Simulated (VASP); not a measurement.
A run of VASP 6.6.1 is set up as follows.

Contents of INCAR:

```
SYSTEM = Sr
PREC = Accurate
ENCUT = 520
EDIFF = 1E-6
ISMEAR = -1
SIGMA = 0.05
LREAL = .False.
LASPH = .True.
NELM = 100
ALGO = Normal
ISIF = 2
LWAVE = .False.
LCHARG = .False.
GGA = PE
NBANDS = 11
```

The input KPOINTS:

```
Automatic mesh
0
Gamma
  13 13 13
  0 0 0
```

The input POSCAR:

```
Sr
1.0
    3.8258591969      0.0000000000      0.0000000000
    0.0000000000      3.8258591969      0.0000000000
    0.0000000000      0.0000000000      3.8258591969
Sr
1
Direct
    0.0000000000      0.0000000000      0.0000000000
```

Potentials or basis: VASP PAW PBE potentials, release 64 (Sr_sv).

Run with:

```sh
$ cat potpaw_PBE.64/Sr_sv/POTCAR > POTCAR
$ mpirun -np 1 vasp_std > vasp.out
```

Estimate the pressure.

0.2 GPa.

What does it give for the band gap on the k mesh?

Zero (bands 5 and 6 overlap by 0.58 eV).

A run of the PBE single point behind this took 22 s of wall time on one MPI rank of AMD EPYC 7R13 (Zen 3). The host was shared with other jobs.
